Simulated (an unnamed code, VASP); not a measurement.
**NaTi4Pd in VASP and in the unnamed code**

```
Na Ti Pd
1.0
     0.00000    3.78555    3.78555
     3.78555    0.00000    3.78555
     3.78555    3.78555    0.00000
Na Ti Pd
1 4 1
Direct
  0.50000 0.50000 0.50000
  0.63153 0.12282 0.12282
  0.12282 0.12282 0.12282
  0.12282 0.63153 0.12282
  0.12282 0.12282 0.63153
  0.75000 0.75000 0.75000
```

Change from the starting cell: species swapped into the DyCdNi4 type (F-43m, No. 216).

Alike in both runs: functional PBE; k mesh 8 × 8 × 8; occupations gaussian, width 0.1 eV; no spin polarisation.

The unnamed code relaxed the structure, and its values are those at the end. VASP's run is a single point on that final structure, the one shown.

|  | VASP | unnamed code |
| --- | --- | --- |
| version | VASP 6.6.1 | unnamed code |
| potentials or method | VASP PAW PBE potentials, release 64 (Na_pv, Ti_sv, Pd) | scalar-relativistic, plane waves, PAW |
| plane-wave cutoff (eV) | 520 | 420 |
| valence electrons in the cell | 65 | 75 |

|  | VASP | unnamed code | unnamed code less VASP |
| --- | --- | --- | --- |
| gap on the k mesh at the Fermi level (eV) | none | none | - |
| pressure (GPa) | -0.2 | 0.0 | +0.14 |
| rms of the force components (eV/Å) | 0.003 | 0.002 | -0.0011 |

A gap of «none» marks a metal or a gap that the smearing closes. VASP's potentials hold 65 valence electrons a cell and the unnamed code's 75, so a difference there can come from the potentials and not from the codes.

Time and hardware:

|  | VASP | unnamed code |
| --- | --- | --- |
| wall time | not given | 84 s |
| run on | 1 core | 1 thread |
| processor | Intel Xeon Platinum 8259CL (Skylake/Cascade Lake) | Arm Neoverse N1 |
| launch command | `mpirun -np 1 vasp_std > vasp.out` | `dft run input.yaml --threads 1 --pin off --max-ram 2048MiB --backend cpu --events-out ev --progress --plain --runs-dir out` |

Each time is that of a single run on a shared host, so it is rough. The unnamed code's time covers its whole relaxation, of 3 steps. The unnamed code was a development build. These times show the scale of the cost.
